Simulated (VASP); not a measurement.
BeS: single point with PBE

The system is BeS.

```xyz
2
Lattice="0.0000 2.4343 2.4343 2.4343 0.0000 2.4343 2.4343 2.4343 0.0000" Properties=species:S:1:pos:R:3 pbc="T T T"
Be    0.0000    0.0000    0.0000
S     1.2172    1.2172    1.2172
```

| Quantity | Value |
| --- | --- |
| Program | VASP 6.6.1 |
| Task | single point |
| Functional | PBE |
| Potentials or basis | VASP PAW PBE potentials, release 64 (Be, S) |
| Cutoff | 600 eV |
| k mesh | 18 × 18 × 18 |
| Occupations | gaussian, width 0.01 eV |
| Spin | no spin polarisation |

| Item | Value |
| --- | --- |
| Pressure | 0.5 GPa |
| Band gap on the k mesh | 3.14 eV, indirect (least direct gap 5.64 eV) |

Levels at points of the mesh, in eV from the valence-band top:
```csv
k point,band 1,band 2,band 3,band 4,band 5,band 6,band 7,band 8,band 9
"(0.00, 0.00, 0.00)",-13.62,0.00,0.00,0.00,5.67,5.67,5.67,5.79,12.79
"(0.50, 0.00, 0.00)",-12.04,-5.71,-1.02,-1.02,5.44,6.57,6.57,11.15,14.89
"(0.50, 0.50, 0.00)",-11.50,-4.96,-2.60,-2.60,3.14,4.93,12.69,12.69,15.41
```

Run time: 50 s on 1 thread of Intel(R) Xeon(R) Platinum 8375C CPU @ 2.90GHz (Ice Lake) (shared host), peak memory 0.2 GiB.

A k mesh can miss the band edges.
